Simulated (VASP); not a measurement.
# SiC (F-43m) in VASP: notebook, part 2 of 2

VASP 6.6.1.

## Step 3: Relaxation of cell and atoms, PBE+D3(BJ), target pressure 1e-06 GPa, at which the enthalpy is minimised

This run uses another cell than the first one, of 10.28 Å³/atom.

INCAR reads:

```
SYSTEM = SiC
ALGO = Normal ; EDIFF = 1E-7
EDIFFG = -0.004 ; ENCUT = 600
GGA = PE ; GGA_COMPAT = .FALSE.
IBRION = 2 ; ISIF = 3
ISMEAR = 0 ; IVDW = 12
LASPH = .TRUE. ; LCHARG = .FALSE.
LREAL = .FALSE. ; LWAVE = .FALSE.
NELM = 120 ; NELMIN = 4
NSW = 70 ; PREC = Accurate
PSTRESS = 9.999999999999999e-06 ; SIGMA = 0.02
```

KPOINTS reads:

```
k-points
0
G
  16 16 16
  0 0 0
```

POSCAR reads:

```
SiC
1.0
    0.0000000000      2.1743180425      2.1743180425
    2.1743180425      0.0000000000      2.1743180425
    2.1743180425      2.1743180425      0.0000000000
Si C
1 1
Direct
    0.0000000000      0.0000000000      0.0000000000
    0.2500000000      0.2500000000      0.2500000000
```

Potentials or basis: VASP PAW PBE potentials, release 64 (Si, C).

On the command line:

```
$ cat potpaw_PBE.64/Si/POTCAR potpaw_PBE.64/C/POTCAR > POTCAR
$ mpirun -np 1 vasp_std > vasp.out
```

OUTCAR:

```text
SYSTEM = SiC
   EDIFF = 1E-7
   EDIFFG = -0.004
   ENCUT = 600
   GGA = PE
   IBRION = 2
   ISIF = 3
   ISMEAR = 0
   IVDW = 12
   LASPH = .TRUE.
   LREAL = .FALSE.
   NELM = 120
   NELMIN = 4
   NSW = 70
   PREC = Accurate
   PSTRESS = 9.999999999999999e-06
 IVDW          = 12

 ion  position               nearest neighbor table
   1  0.000  0.000  0.000-   2 1.88   2 1.88   2 1.88   2 1.88
   2  0.250  0.250  0.250-   1 1.88   1 1.88   1 1.88   1 1.88

  LATTYP: Found a face centered cubic cell.
 ALAT       =     4.3486360850

  Lattice vectors:

 A1 = (   0.0000000000,   2.1743180425,   2.1743180425)
 A2 = (   2.1743180425,   0.0000000000,   2.1743180425)
 A3 = (   2.1743180425,   2.1743180425,   0.0000000000)

Analysis of symmetry for initial positions (statically):
=====================================================================
 Subroutine PRICEL returns:
 Original cell was already a primitive cell.

 Routine SETGRP: Setting up the symmetry group for a
[... 253 lines left out ...]

 number of electron       8.0000000 magnetization

 Free energy of the ion-electron system (eV)
  ---------------------------------------------------
  ext. energy  EPLUGINS =         0.00000000
  ---------------------------------------------------
  free energy    TOTEN  =       -15.05544183 eV

  energy without entropy =      -15.05544183  energy(sigma->0) =      -15.05544183

 E-fermi :   8.3056     XC(G=0): -11.3884

 val. band max:        8.1888414137   @ k =   0.0000   0.0000   0.0000
 cond. band min:       9.5395312889   @ k =   0.5000   0.5000   0.0000
 fundamental gap:      1.3506898752
 Fermi energy:         8.3056384098

 k-point     1 :       0.0000    0.0000    0.0000
  band No.  band energies     occupation
      1      -7.2720      2.00000
      2       8.1888      2.00000
      3       8.1888      2.00000
      4       8.1888      2.00000
      5      14.5088      0.00000
      6      15.5484      0.00000
      7      15.5484      0.00000
      8      15.5484      0.00000
[... 243 lines left out ...]
 k-point    24 :      -0.0625    0.0625    0.0000
  band No.  band energies     occupation
      1      -7.0673      2.00000
      2       7.2788      2.00000
      3       7.7812      2.00000
      4       8.1667      2.00000
      5      14.8869      0.00000
      6      15.4982      0.00000
      7      15.6755      0.00000
      8      16.1706      0.00000

 [... further k-points ...]

------------------------ aborting loop because EDIFF is reached ----------------------------------------

 Edisp (eV)   -0.60668

 E8    (eV) :    -0.2280
[... 29 lines left out ...]
  energy  without entropy=      -15.6621200207  energy(sigma->0) =      -15.66212002

  enthalpy is  TOTEN    =       -15.6621198925 eV   P V=        0.0000001282

 reached required accuracy - stopping structural energy minimisation
```

OSZICAR:

```text
N       E                     dE             d eps       ncg     rms          rms(c)
DAV:   1     0.629813602005E+01    0.62981E+01   -0.44874E+03  2448   0.953E+02
DAV:   2    -0.165202990334E+02   -0.22818E+02   -0.21244E+02  3280   0.112E+02
DAV:   3    -0.169267325207E+02   -0.40643E+00   -0.40643E+00  2728   0.186E+01
DAV:   4    -0.169281456577E+02   -0.14131E-02   -0.14131E-02  3696   0.113E+00
[... 19 lines left out ...]
DAV:   1    -0.150554468104E+02   -0.52998E-03   -0.19547E-04  2472   0.123E-01    0.157E-02
DAV:   2    -0.150554431295E+02    0.36810E-05   -0.86050E-06  2864   0.194E-02    0.780E-03
DAV:   3    -0.150554421662E+02    0.96323E-06   -0.11384E-06  2896   0.755E-03    0.202E-03
DAV:   4    -0.150554418896E+02    0.27662E-06   -0.15871E-07  1568   0.251E-03    0.800E-04
DAV:   5    -0.150554418320E+02    0.57647E-07   -0.76722E-09  1192   0.832E-04
   3 F= -.15662120E+02 E0= -.15662120E+02  d E =-.112157E-04
```

CONTCAR:

```text
SiC
   1.00000000000000
     0.0000000000000000    2.1736607267992976    2.1736607267992976
     2.1736607267992976   -0.0000000000000000    2.1736607267992976
     2.1736607267992976    2.1736607267992976    0.0000000000000000
  Si              C
     1     1
Direct
     0.0000000000000000    0.0000000000000000    0.0000000000000000
     0.2500000000000000    0.2500000000000000    0.2500000000000000

  0.00000000E+00  0.00000000E+00  0.00000000E+00
  0.00000000E+00  0.00000000E+00  0.00000000E+00
```

Wall time 58 s (1 thread of Intel Xeon 8481C, shared host); peak memory 0.18 GiB.

Results:

| Property | Result |
| --- | --- |
| Free energy | -15.6621 eV |
| Relaxed volume | 10.27 Å³/atom |
| Relaxed cell | a = 3.074 Å, b = 3.074 Å, c = 3.074 Å, α = 60.00°, β = 60.00°, γ = 60.00° |
| Space group after relaxing (to 0.1 Å) | F-43m (No. 216) |
| Energy change on relaxing (the run minimises the enthalpy) | -0.0 meV/atom |
| Ionic steps | 3 |
| Pressure after relaxing | 0.0 GPa |
| Band gap on the k mesh | 1.35 eV (least direct gap 4.55 eV) |
| Dispersion energy per atom | -0.303 eV |

Final structure:
```cif
data_structure
_symmetry_space_group_name_H-M 'P 1'
_symmetry_Int_Tables_number 1
_cell_length_a 3.0740
_cell_length_b 3.0740
_cell_length_c 3.0740
_cell_angle_alpha 60.000
_cell_angle_beta 60.000
_cell_angle_gamma 60.000
_cell_volume 20.54
loop_
_atom_site_label
_atom_site_type_symbol
_atom_site_fract_x
_atom_site_fract_y
_atom_site_fract_z
_atom_site_occupancy
Si1 Si 0.00000 0.00000 0.00000 1
C1 C 0.25000 0.25000 0.25000 1
```

Levels at points of the mesh, in eV from the valence-band top:
```csv
k point,band 2,band 3,band 4,band 5,band 6,band 7
"(0.00, 0.00, 0.00)",0.00,0.00,0.00,6.32,7.36,7.36
"(0.50, 0.00, 0.00)",-8.57,-1.05,-1.05,5.50,7.26,7.26
"(0.50, 0.50, 0.00)",-7.82,-3.20,-3.20,1.35,4.35,14.12
```

Caveat: the cell is relaxed towards a set pressure, so the run minimises the enthalpy, not the energy. A k mesh can miss the band edges.

## Step 4: Single point, PBE+D3(BJ)

This run uses another cell than the first one, of 10.28 Å³/atom.

INCAR reads:

```
SYSTEM = SiC
ALGO = Normal
EDIFF = 1E-6
ENCUT = 600
GGA = PE
GGA_COMPAT = .False.
ISIF = 2
ISMEAR = 0
IVDW = 12
LASPH = .True.
LCHARG = .True.
LELF = .True.
LREAL = .False.
LVHAR = .True.
LWAVE = .False.
NBANDS = 11
NELM = 120
PREC = Accurate
SIGMA = 0.02
```

KPOINTS reads:

```
k-points
0
Gamma
  16 16 16
  0 0 0
```

POSCAR is that of step 3.

On the command line:

```
$ cat potpaw_PBE.64/Si/POTCAR potpaw_PBE.64/C/POTCAR > POTCAR
$ mpirun -np 1 vasp_std > vasp.out
```

Wall time 45 s (1 thread of Intel Xeon 8481C, shared host); peak memory 0.19 GiB.

It converged, with:

```
Free energy                : -15.6621 eV
Pressure                   : -0.2 GPa
Band gap on the k mesh     : 1.35 eV (least direct gap 4.55 eV)
Dispersion energy per atom : -0.303 eV
```

Levels at points of the mesh, in eV from the valence-band top:
```
           k point  band 1  band 2  band 3  band 4  band 5  band 6  band 7  band 8  band 9
(0.00, 0.00, 0.00)  -15.45    0.00    0.00    0.00    6.31    7.35    7.35    7.35   14.55
(0.50, 0.00, 0.00)  -11.86   -8.57   -1.05   -1.05    5.49    7.25    7.25   10.09   16.28
(0.50, 0.50, 0.00)  -10.41   -7.81   -3.20   -3.20    1.35    4.35   14.11   14.11   14.87
```

A k mesh can miss the band edges.

## Step 5: Overview

```csv
task,cell,gap on the mesh (eV),pressure (GPa)
single point,"a = 2.856 Å, angles 60.0°, 2 atoms",1.11,74.6
relaxation of cell and atoms,"relaxed to 1e-06 GPa from a = 3.075 Å, angles 60.0°, 2 atoms",1.35,0.0
single point,"a = 3.075 Å, angles 60.0°, 2 atoms",1.35,-0.2
```

Alike in all rows: level PBE+D3(BJ); potentials or basis VASP PAW PBE potentials, release 64 (Si, C); no spin polarisation; k mesh 16 × 16 × 16; cutoff (eV) 600; smearing gaussian 0.02 eV.

Caveats: the cell stands under pressure (at least some runs); the cell is relaxed towards a set pressure, so the run minimises the enthalpy, not the energy (at least some runs).

Absolute energies hang on the potentials; compare differences alone.
